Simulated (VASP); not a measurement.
Set up this calculation in VASP 6.6.1, as the native input.

```yaml
Task: single point
Functional: PBE
Potentials_or_basis: VASP PAW PBE potentials, release 64 (K_sv, H, Cl)
Cutoff: 500 eV
k_mesh: 3 × 3 × 1
Occupations: gaussian, width 0.15 eV
Spin: no spin polarisation
Dipole_correction: no
Further_INCAR_settings: ALGO = Normal; EDIFF = 1e-06; NBANDS = 25
```

The structure of KH2Cl3 lies in POSCAR:

```
KH2Cl3
1.0
    4.3594562799      0.0000000000      0.0000000000
    0.0000000000      4.3594562799      0.0000000000
    0.0000000000      0.0000000000      6.9975945498
K H Cl
1 2 3
Direct
    0.0000000000      0.0000000000      0.0000000000
    0.0000000000      0.0000000000      0.4466197517
    0.0000000000      0.0000000000      0.5533802483
    0.5000000000      0.5000000000      0.1735172762
    0.5000000000      0.5000000000      0.5000000000
    0.5000000000      0.5000000000      0.8264827238
```

The cell was generated, and may not be a known phase.

These files were run (other wordings do the same):

INCAR

```
  ALGO = Normal
  EDIFF = 1E-6
  ENCUT = 500
  GGA = PE
  GGA_COMPAT = F
  ISIF = 2
  ISMEAR = 0
  LASPH = T
  LCHARG = F
  LREAL = F
  LWAVE = F
  NBANDS = 25
  NELM = 120
  PREC = Accurate
  SIGMA = 0.15
```

KPOINTS

```
k-points
0
Gamma
  3 3 1
```

Potentials or basis: VASP PAW PBE potentials, release 64 (K_sv, H, Cl).

The run is started by

```bash
$ cat potpaw_PBE.64/K_sv/POTCAR potpaw_PBE.64/H/POTCAR potpaw_PBE.64/Cl/POTCAR > POTCAR
$ mpirun -np 1 vasp_std > vasp.out
```

Results of the run:

| Property | Result |
| --- | --- |
| Pressure | 0.4 GPa |
| Largest force | 0.079 eV/Å |
| Band gap on the k mesh | 5.24 eV |

Caveat: the k points lie up to 0.90 Å⁻¹ apart.

It took 14 s on 1 thread of Intel Xeon 8481C, with other jobs on the host, peak memory 0.22 GiB.
